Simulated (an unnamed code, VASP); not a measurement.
One calculation of Hf2Si, two programs

```
CELL_PARAMETERS angstrom
2.74138 -7.90062 0.00000
2.74138 7.90062 0.00000
0.00000 0.00000 2.94115
ATOMIC_POSITIONS crystal
Hf 0.75098 0.75098 0.00000
Hf 0.24902 0.24902 0.00000
Hf 0.68273 0.31727 0.00000
Hf 0.31727 0.68273 0.00000
Si 0.85083 0.14917 0.00000
Si 0.14917 0.85083 0.00000
```

Alike in both runs: functional PBE; k mesh 8 × 8 × 12; occupations gaussian, width 0.1 eV; no spin polarisation.

The unnamed code relaxed the structure, and its values are those at the end. VASP's run is a single point on that final structure, the one shown.

|  | VASP | unnamed code |
| --- | --- | --- |
| version | VASP 6.6.1 | unnamed code |
| potentials or method | VASP PAW PBE potentials, release 64 (Hf_pv, Si) | scalar-relativistic, plane waves, PAW |
| plane-wave cutoff (eV) | 500 | 420 |
| valence electrons in the cell | 48 | 112 |

The unnamed code gave:

| Quantity | Value |
| --- | --- |
| gap on the k mesh at the Fermi level (eV) | none |
| pressure (GPa) | 0.0 |
| rms of the force components (eV/Å) | 0.000 |

Task: Which values does VASP return?

Result: gap on the k mesh at the Fermi level (eV): none; pressure (GPa): -0.2; rms of the force components (eV/Å): 0.006.

A gap of «none» marks a metal or a gap that the smearing closes. VASP's potentials hold 48 valence electrons a cell and the unnamed code's 112, so a difference there can come from the potentials and not from the codes.

Neither program's run includes spin-orbit coupling.

Run times:

|  | unnamed code | VASP |
| --- | --- | --- |
| wall time | 163 s | not given |
| run on | 1 thread | 1 core |
| processor | AMD EPYC 9R45 (Zen 5) | virtual AMD Turin |
| launch command | `dft run input.yaml --threads 1 --pin off --max-ram 2560MiB --backend cpu --events-out ev --progress --plain --runs-dir out` | `mpirun -np 1 vasp_std > vasp.out` |

Each time is that of a single run on a shared host, so it is rough. The unnamed code's time covers its whole relaxation, of 6 steps. The unnamed code was a development build.
